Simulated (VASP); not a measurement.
SrTiO3 (a cell with a defect):

```
O Sr Ti
1.0
     7.78282    0.00000    0.00000
     0.00000    7.78282    0.00000
     0.00000    0.00000    7.78282
O Sr Ti
24 8 8
Direct
  0.19010 0.98839 0.14115
  0.18446 0.26321 0.98178
  0.26481 0.70196 0.98312
  0.23593 0.78944 0.47609
  0.83284 0.19212 0.98660
  0.71300 0.26034 0.48373
  0.72479 0.75125 0.98137
  0.76277 0.73610 0.48274
  0.99201 0.26350 0.27349
  0.99247 0.18500 0.71207
  0.99308 0.72535 0.22259
  0.98858 0.83413 0.78497
  0.49823 0.23561 0.18505
  0.54220 0.27054 0.81336
  0.49201 0.76239 0.23995
  0.49085 0.71372 0.71372
  0.26983 0.16096 0.43174
  0.26286 0.99405 0.78956
  0.25958 0.49138 0.26255
  0.15875 0.54450 0.70453
  0.75077 0.99389 0.24974
  0.70163 0.99204 0.71105
  0.73536 0.49218 0.21309
  0.78831 0.49892 0.73886
  0.99888 0.99782 0.46067
  0.99762 0.51401 0.97602
  0.98379 0.51008 0.45947
  0.51409 0.99885 0.97706
  0.51401 0.98552 0.46625
  0.51012 0.51466 0.99031
  0.52191 0.52085 0.45425
  0.27997 0.28293 0.69350
  0.25576 0.25361 0.22087
  0.05930 0.05959 0.91552
  0.24351 0.75822 0.20865
  0.25245 0.75465 0.71852
  0.76570 0.24425 0.21715
  0.75376 0.25676 0.72205
  0.75644 0.75767 0.21823
  0.75779 0.76681 0.73149
```

Base run:

```yaml
Program: VASP 6.6.1
Functional: r2SCAN
Potentials_or_basis: VASP PAW PBE potentials, release 64 (O, Sr_sv, Ti_sv)
Cutoff: 580 eV
k_mesh: 1 × 1 × 1, shifted
Occupations: fermi-dirac, width 0.05 eV
Spin: no spin polarisation
```

Its results: band gap on the k mesh 3.27 eV; pressure 9.4 GPa; largest force 0.230 eV/Å.

Problem. The run is repeated on the same cell with these changes: functional from r2SCAN to PBEsol; cutoff from 580 eV to 520 eV. What comes out?

Solution. Band gap on the k mesh 2.88 eV; pressure 6.3 GPa; largest force 0.081 eV/Å.

Caveats: the PAW data sets were made with another functional, which shifts forces and pressure a little.

A k mesh can miss the band edges.

Wall times with 40 atoms in the input: PBEsol single point, 3.8 min; r2SCAN single point, 11 min. They ran on one MPI rank of Intel Xeon Platinum 8488C (Sapphire Rapids). Launch command: `mpirun -np 1 vasp_std > vasp.out`. This isn't a like-for-like benchmark. The hosts were shared with other jobs, which can slow a run.
